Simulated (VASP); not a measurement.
Input of a VASP 6.6.1 run:

INCAR

```
ALGO = Normal ; EDIFF = 1E-6
EDIFFG = -0.02 ; ENCUT = 600
GGA = PS ; IBRION = 2
ISIF = 3 ; ISMEAR = -1
LASPH = True ; LCHARG = False
LREAL = False ; LWAVE = False
NELM = 80 ; NSW = 80
PREC = Accurate ; PSTRESS = 300.0
SIGMA = 0.05
```

File KPOINTS:

```
k-points
0
Gamma
  7 7 6
```

The input POSCAR:

```
SnO
1.0
    3.8136952200      0.0000000000      0.0000000000
    0.0000000000      3.8136952200      0.0000000000
    0.0000000000      0.0000000000      4.8869133000
Sn O
2 2
Direct
    0.5000000000      0.0000000000      0.7646261400
    0.0000000000      0.5000000000      0.2353738600
    0.0000000000      0.0000000000      0.0000000000
    0.5000000000      0.5000000000      0.0000000000
```

Potentials or basis: VASP PAW PBE potentials, release 64 (Sn_d, O).

Launch:

```bash
$ cat potpaw_PBE.64/Sn_d/POTCAR potpaw_PBE.64/O/POTCAR > POTCAR
$ mpirun -np 1 vasp_std > vasp.out
```

(1) Estimate the space group after relaxing (to 0.1 Å).

(2) What does it give for the relaxed cell?

Answers

(1) P4/nmm (No. 129).

(2) a = 3.559 Å, b = 3.559 Å, c = 4.017 Å, α = 90.00°, β = 90.00°, γ = 90.00°.

The PBEsol cell relaxation behind this (4 atoms in its input) took 5 min on one MPI rank of Intel Xeon 6975P-C (Granite Rapids). The host was shared with other jobs.
